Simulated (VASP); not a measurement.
Runs of VASP 6.6.1 on CaSe. The structure is that of space group P6_3/mmc (No. 194), or close to it. The cells are those of the table. 

```tsv
task	level	potentials or basis	cell	k mesh	cutoff (eV)	smearing	gap on the mesh (eV)	pressure (GPa)	relaxed volume (Å³/atom)
single point	r2SCAN	VASP PAW PBE potentials, release 64 (Ca_sv, Se)	a = 4.132, b = 4.132, c = 7.163 Å, angles 90.0, 90.0, 120.0°, 4 atoms	6 × 6 × 4	520	fermi-dirac 0.02 eV	2.69	0.2	-
relaxation of cell and atoms	PBE	VASP PAW PBE potentials, release 64 (Ca_sv, Se)	relaxed from a = 4.255, b = 4.255, c = 6.936 Å, angles 90.0, 90.0, 120.0°, 4 atoms	6 × 6 × 4	600	fermi-dirac 0.02 eV	2.22	0.0	26.91
single point	PBE	VASP PAW PBE potentials, release 64 (Ca_sv, Se)	a = 4.132, b = 4.132, c = 7.163 Å, angles 90.0, 90.0, 120.0°, 4 atoms	12 × 12 × 4	520	fermi-dirac 0.02 eV	2.20	0.8	-
relaxation of cell and atoms	PBEsol	VASP PAW PBE potentials, release 64 (Ca_sv, Se)	relaxed from a = 4.150, b = 4.150, c = 7.199 Å, angles 90.0, 90.0, 120.0°, 4 atoms	6 × 6 × 4	600	fermi-dirac 0.02 eV	2.05	0.0	25.76
single point	LDA	VASP PAW LDA potentials, release 64 (Ca_sv, Se)	a = 4.132, b = 4.132, c = 7.163 Å, angles 90.0, 90.0, 120.0°, 4 atoms	12 × 12 × 4	520	gaussian 0.01 eV	2.03	(c)	-
single point	PBE	VASP PAW PBE potentials, release 64 (Ca_sv, Se)	a = 4.132, b = 4.132, c = 7.163 Å, angles 90.0, 90.0, 120.0°, 4 atoms	6 × 6 × 2	520	gaussian 0.01 eV	(b)	0.8	-
single point	LDA	VASP PAW LDA potentials, release 64 (Ca_sv, Se)	a = 4.031, b = 4.031, c = 7.010 Å, angles 90.0, 90.0, 120.0°, 4 atoms	6 × 6 × 4	520	fermi-dirac 0.02 eV	1.89	0.3	-
single point	PBEsol	VASP PAW PBE potentials, release 64 (Ca_sv, Se)	a = 4.083, b = 4.083, c = 7.104 Å, angles 90.0, 90.0, 120.0°, 4 atoms	6 × 6 × 4	520	fermi-dirac 0.02 eV	2.04	0.2	-
relaxation of cell and atoms	LDA	VASP PAW LDA potentials, release 64 (Ca_sv, Se)	relaxed from a = 4.150, b = 4.150, c = 7.199 Å, angles 90.0, 90.0, 120.0°, 4 atoms	6 × 6 × 4	600	fermi-dirac 0.02 eV	1.90	0.0	(a)
single point	PBE	VASP PAW PBE potentials, release 64 (Ca_sv, Se)	a = 4.150, b = 4.150, c = 7.199 Å, angles 90.0, 90.0, 120.0°, 4 atoms	6 × 6 × 4	520	fermi-dirac 0.02 eV	2.22	0.1	-
```

Alike in all rows: no spin polarisation.

Estimate the missing entries.

(a) 24.78; (b) 2.19; (c) -3.3.

Caveats: some runs use coarse meshes; the PAW data sets were made with another functional, which shifts forces and pressure a little (at least some runs); the cell stands under tension (at least some runs).

A k mesh can miss the band edges, and the runs leave out spin-orbit coupling on Se.

Wall times with 4 atoms in the input: PBEsol single point, 1.7 min; PBE single point (3 runs), 75 s to 3.5 min each; LDA single point (2 runs), 98 s to 3.2 min each; PBE cell relaxation, 5.5 min; LDA cell relaxation, 6 min; PBEsol cell relaxation, 6.3 min; r2SCAN single point, 7.7 min. They ran on one MPI rank of Intel Xeon 8259CL. Launch command: `mpirun -np 1 vasp_std > vasp.out`. Each time covers all that its run computed. The hosts were shared with other jobs.
